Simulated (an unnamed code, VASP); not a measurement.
**WC: VASP beside the unnamed code**

```
C W
1.0
     2.84708    0.00000    0.00000
     0.00000    2.92177    0.00000
     0.00000    0.00000   23.43443
C W
4 4
Direct
  0.50000 0.00000 0.32857
  0.50000 0.50000 0.42787
  0.50000 0.00000 0.53509
  0.50000 0.50000 0.64342
  0.00000 0.50000 0.35430
  0.00000 0.00000 0.46307
  0.00000 0.50000 0.57107
  0.00000 0.00000 0.67660
```

Alike in both runs: functional PBE; k mesh 12 × 12 × 1; occupations gaussian, width 0.1 eV; no spin polarisation.

The unnamed code relaxed the structure, and its values are those at the end. VASP's run is a single point on that final structure, the one shown.

```csv
,VASP,unnamed code
version,VASP 6.6.1,unnamed code
potentials or method,"VASP PAW PBE potentials, release 64 (C, W_sv)","scalar-relativistic, plane waves, PAW"
plane-wave cutoff (eV),520,420
valence electrons in the cell,72,72
```

```csv
,VASP,unnamed code,unnamed code less VASP
gap on the k mesh at the Fermi level (eV),none,none,-
rms of the force components (eV/Å),0.013,0.001,-0.0117
```

A gap of «none» marks a metal or a gap that the smearing closes. With one functional, cell and mesh, what is left measures potentials, basis and numerics. The unnamed code's warnings: xc potential rough in thin density.

Spin-orbit coupling is off throughout.

How long it took:

- unnamed code: 135 s of wall time on 2 threads of an Arm Neoverse V1, started by `dft run input.yaml --threads 2 --pin off --max-ram 5632MiB --backend cpu --events-out ev --progress --plain --runs-dir out`.

Each time is that of a single run on a host shared with other jobs, which can slow it. The unnamed code's time covers its whole relaxation, of 5 steps. The unnamed code was a development build.
